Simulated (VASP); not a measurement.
# Cs2SrSb2 (I4/mmm) in VASP: a series of runs, part 2 of 2

VASP 6.6.1.

## 4. Single point, PBE+D4

Contents of INCAR:

```
SYSTEM = Cs2SrSb2
PREC = Accurate
ENCUT = 500
EDIFF = 1E-6
ISMEAR = -1
SIGMA = 0.1
LREAL = .False.
LASPH = .True.
NELM = 120
ALGO = Normal
ISIF = 2
LWAVE = .False.
LCHARG = .True.
GGA = PE
IVDW = 13
LELF = .True.
LVHAR = .True.
NBANDS = 27
GGA_COMPAT = .False.
```

Contents of KPOINTS:

```
Automatic mesh
0
Gamma
  4 4 4
  0 0 0
```

Contents of POSCAR:

```
Cs2SrSb2
1.0
    0.0000000000      5.1845080000      0.0000000000
    5.1845080000      0.0000000000      0.0000000000
    2.5922540000      2.5922540000     -6.2630500000
Cs Sr Sb
2 1 2
Direct
    0.7500000000      0.2500000000      0.5000000000
    0.2500000000      0.7500000000      0.5000000000
    0.0000000000      0.0000000000      0.0000000000
    0.3750000000      0.3750000000      0.2500000000
    0.6250000000      0.6250000000      0.7500000000
```

Potentials or basis: VASP PAW PBE potentials, release 64 (Cs_sv, Sr_sv, Sb).

On the command line:

```
> cat potpaw_PBE.64/Cs_sv/POTCAR potpaw_PBE.64/Sr_sv/POTCAR potpaw_PBE.64/Sb/POTCAR > POTCAR
> mpirun -np 1 vasp_std > vasp.out
```

OUTCAR:

```text
SYSTEM = Cs2SrSb2
   PREC = Accurate
   ENCUT = 500
   EDIFF = 1E-6
   ISMEAR = -1
   LREAL = .False.
   LASPH = .True.
   NELM = 120
   ISIF = 2
   GGA = PE
   IVDW = 13

 ion  position               nearest neighbor table
   1  0.750  0.250  0.500-   4 3.03   4 3.03   5 3.03   5 3.03   3 4.07   3 4.07   3 4.07   3 4.07

   2  0.250  0.750  0.500-   4 3.03   4 3.03   5 3.03   5 3.03   3 4.07   3 4.07   3 4.07   3 4.07

   3  0.000  0.000  0.000-   5 3.99   5 3.99   5 3.99   4 3.99   5 3.99   4 3.99   4 3.99   4 3.99
                             1 4.07   2 4.07   2 4.07   1 4.07   2 4.07   1 4.07   2 4.07   1 4.07
   4  0.375  0.375  0.250-   1 3.03   2 3.03   2 3.03   1 3.03   5 3.13   3 3.99   3 3.99   3 3.99
                             3 3.99
   5  0.625  0.625  0.750-   2 3.03   1 3.03   1 3.03   2 3.03   4 3.13   3 3.99   3 3.99   3 3.99
                             3 3.99

  LATTYP: Found a body centered tetragonal cell.
 ALAT       =     5.1845080000
 C/A-ratio  =     2.4160633950

  Lattice vectors:

 A1 = (  -2.5922540000,   2.5922540000,   6.2630500000)
 A2 = (   2.5922540000,  -2.5922540000,   6.2630500000)
 A3 = (   2.5922540000,   2.5922540000,  -6.2630500000)

Analysis of symmetry for initial positions (statically):
=====================================================================
 Subroutine PRICEL returns:
 Original cell was already a primitive cell.

 Routine SETGRP: Setting up the symmetry group for a
 body centered tetragonal supercell.

 Subroutine GETGRP returns: Found 16 space group operations
 (whereof 16 operations were pure point group operations)
 out of a pool of 16 trial point group operations.

The static configuration has the point symmetry D_4h.

Analysis of symmetry for dynamics (positions and initial velocities):
=====================================================================
 Subroutine PRICEL returns:
 Original cell was already a primitive cell.

 Routine SETGRP: Setting up the symmetry group for a
 body centered tetragonal supercell.

[... 120 lines left out ...]
  Fermi-wavevector in a.u.,A,eV,Ry     =   0.996787  1.883654 13.518536  0.993584
  Thomas-Fermi vector in A             =   2.128899
   LORBIT       =      0    0 simple, 1 ext, 2 COOP (PROOUT), +10 PAW based schemes
   GGA     = PE    functional components
   LHFCALC =     F    Hartree Fock is set to
   AEXX    =    0.0000 exact exchange contribution
   IVDW    =    13    specifies the selected vdW correction
   LEPSILON=     F    determine dielectric tensor
   LRPA    =     F    only Hartree local field effects (RPA)
 non-spin polarized calculation
  energy-cutoff  :      500.00
  volume of cell :      168.35
 maximum number of plane-waves:      4287
 NGX is ok and might be reduce to    40

 number of electron      38.0000000 magnetization

 Free energy of the ion-electron system (eV)
  ---------------------------------------------------
  ext. energy  EPLUGINS =         0.00000000
  ---------------------------------------------------
  free energy    TOTEN  =        -7.96897606 eV

  energy without entropy =       -7.88872660  energy(sigma->0) =       -7.92885133

 E-fermi :   5.0917     XC(G=0):  -9.1989

 val. band max:        5.0896594257   @ k =   0.0000   0.0000   0.2500
 cond. band min:       5.1388873181   @ k =   0.0000   0.0000   0.0000
 fundamental gap:      0.0492278924
 Fermi energy:         5.0917172368

 k-point     1 :       0.0000    0.0000    0.0000
  band No.  band energies     occupation
      1     -31.9453      2.00000
      2     -17.6437      2.00000
      3     -17.0532      2.00000
      4     -13.9934      2.00000
      5     -13.8617      2.00000
      6     -13.8617      2.00000
[... 379 lines left out ...]
     26       7.6595      0.00000
     27       8.5974      0.00000

------------------------ aborting loop because EDIFF is reached ----------------------------------------

  DFT-D4 for vdW energy calculation

  Edisp (eV):   -1.28177

  FORCE on cell =-STRESS in cart. coord.  units (eV):
  Direction    XX          YY          ZZ          XY          YZ          ZX
  --------------------------------------------------------------------------------------
  -------------------------------------------------------------------------------------
  Total      14.28034    14.28034    13.13709     0.00000     0.00000     0.00000
  in kB     135.90898   135.90898   125.02846     0.00000     0.00000     0.00000
  external pressure =      132.28 kB  Pullay stress =        0.00 kB

 VOLUME and BASIS-vectors are now :
 -----------------------------------------------------------------------------
  energy-cutoff  :      500.00
  volume of cell :      168.35
      direct lattice vectors                 reciprocal lattice vectors
     0.000000000  5.184508000  0.000000000     0.000000000  0.192882333  0.079833308
     5.184508000  0.000000000  0.000000000     0.192882333  0.000000000  0.079833308
     2.592254000  2.592254000 -6.263050000     0.000000000  0.000000000 -0.159666616

 POSITION                                       TOTAL-FORCE (eV/Angst)
 -----------------------------------------------------------------------------------
      2.59225      5.18451     -3.13152        -0.000000     -0.000000      0.000000
      5.18451      2.59225     -3.13152         0.000000      0.000000      0.000000
      0.00000      0.00000      0.00000        -0.000000     -0.000000      0.000000
      2.59225      2.59225     -1.56576        -0.000000     -0.000000      4.443031
      5.18451      5.18451     -4.69729        -0.000000     -0.000000     -4.443031
 -----------------------------------------------------------------------------------
    total drift:                               -0.000000      0.000000     -0.000000

  FREE ENERGIE OF THE ION-ELECTRON SYSTEM (eV)
  ---------------------------------------------------
  free  energy   TOTEN  =        -9.2507430918 eV

  energy  without entropy=       -9.1704936324  energy(sigma->0) =       -9.21061836
```

OSZICAR:

```text
N       E                     dE             d eps       ncg     rms          rms(c)
DAV:   1     0.250786908966E+03    0.25079E+03   -0.15284E+04   702   0.117E+03
DAV:   2     0.133609868880E+02   -0.23743E+03   -0.23184E+03   931   0.220E+02
DAV:   3    -0.833639832790E+01   -0.21697E+02   -0.21519E+02   936   0.683E+01
DAV:   4    -0.896245868413E+01   -0.62606E+00   -0.62445E+00  1054   0.113E+01
DAV:   5    -0.897209970328E+01   -0.96410E-02   -0.96386E-02   963   0.117E+00    0.785E+00
DAV:   6    -0.808366895925E+01    0.88843E+00   -0.13745E+00   901   0.412E+00    0.553E+00
DAV:   7    -0.797312278269E+01    0.11055E+00   -0.11957E+00   936   0.366E+00    0.272E+00
DAV:   8    -0.799329514848E+01   -0.20172E-01   -0.45261E-01   841   0.214E+00    0.808E-01
DAV:   9    -0.796832294419E+01    0.24972E-01   -0.11589E-01   876   0.116E+00    0.252E-01
DAV:  10    -0.796949436070E+01   -0.11714E-02   -0.11067E-02   910   0.316E-01    0.331E-01
DAV:  11    -0.796924401512E+01    0.25035E-03   -0.51292E-04   882   0.104E-01    0.157E-01
DAV:  12    -0.796897289645E+01    0.27112E-03   -0.16753E-03   901   0.129E-01    0.200E-02
DAV:  13    -0.796898529277E+01   -0.12396E-04   -0.18608E-04   877   0.519E-02    0.383E-02
DAV:  14    -0.796898073349E+01    0.45593E-05   -0.73500E-06   968   0.118E-02    0.237E-02
DAV:  15    -0.796897658400E+01    0.41495E-05   -0.12158E-05   800   0.109E-02    0.780E-03
DAV:  16    -0.796897606089E+01    0.52311E-06   -0.17464E-06   695   0.526E-03
   1 F= -.92507431E+01 E0= -.92106184E+01  d E =-.802495E-01
```

It took 61 s on 1 thread of Intel Xeon 8481C, shared host; peak memory 0.31 GiB.

What came out:

```yaml
Free_energy: -9.2507 eV
Pressure: 13.2 GPa
Largest_force: 4.443 eV/Å
Band_gap_on_the_k_mesh: zero (bands 19 and 20 overlap by 0.66 eV)
Dispersion_energy_per_atom: -0.256 eV
```

Forces on the atoms (eV/Å):
```
Cs   0.000  0.000  0.000
Cs   0.000  0.000  0.000
Sr   0.000  0.000  0.000
Sb   0.000  0.000  4.443
Sb   0.000  0.000 -4.443
```

Stress tensor (GPa, compression positive):
```
13.59  0.00  0.00
 0.00 13.59  0.00
 0.00  0.00 12.50
```

Levels at points of the mesh, in eV from the Fermi level:
```tsv
k point	band 17	band 18	band 19	band 20	band 21	band 22
(0.00, 0.00, 0.00)	-2.09	-0.81	0.05	0.57	0.57	1.02
(0.50, 0.00, 0.00)	-1.63	-0.47	-0.40	-0.11	1.60	1.80
(0.50, 0.50, 0.00)	-1.50	-1.13	0.13	0.13	1.64	1.80
(0.00, 0.00, 0.50)	-1.57	-0.64	-0.64	-0.46	0.65	1.31
```

Caveat: the cell stands under pressure; spin-orbit coupling is left out, which moves the levels of the heavy elements; forces of over 1 eV/Å act on the atoms, so gaps and moduli don't describe the material at rest.

The gap in the log of VASP goes by the Fermi energy; the results here count the filled bands.